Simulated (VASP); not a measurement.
Input of a VASP 6.6.1 run:

Contents of INCAR:

```
SYSTEM = NiO
ALGO = Normal
EDIFF = 1E-6
ENCUT = 520
GGA = PE
GGA_COMPAT = .FALSE.
ISIF = 2
ISMEAR = -1
LASPH = .TRUE.
LCHARG = .TRUE.
LMAXMIX = 4
LORBIT = 11
LORBMOM = .TRUE.
LREAL = .FALSE.
LSORBIT = .TRUE.
LVHAR = .TRUE.
LWAVE = .FALSE.
MAGMOM = 0 0 1.5 0 0 0
NBANDS = 28
NELM = 150
PREC = Accurate
SIGMA = 0.03
```

File KPOINTS:

```
k-points
0
G
  16 16 16
  0 0 0
```

Contents of POSCAR:

```
NiO
1.0
    0.0000000000      2.1084809203      2.1084809203
    2.1084809203      0.0000000000      2.1084809203
    2.1084809203      2.1084809203      0.0000000000
Ni O
1 1
Direct
    0.0000000000      0.0000000000      0.0000000000
    0.5000000000      0.5000000000      0.5000000000
```

Potentials or basis: VASP PAW PBE potentials, release 64 (Ni, O).

Run with:

```console
$ cat potpaw_PBE.64/Ni/POTCAR potpaw_PBE.64/O/POTCAR > POTCAR
$ mpirun -np 1 vasp_ncl > vasp.out
```

Estimate the pressure.

-0.5 GPa.

Estimate the net moment.

1.77 μB per cell.

Moments on the atoms (μB; x, y, z):
```
Ni  0.00 0.00 1.45
O   0.00 0.00 0.27
```

Caveat: a cell with one magnetic atom can't hold antiferromagnetic order, which such compounds often take.

Timing: the PBE single point with spin-orbit coupling behind this (2 atoms in its input) needed 18 min (wall time) on one MPI rank of Intel Xeon 8259CL. The host was shared with other jobs, which can slow a run.
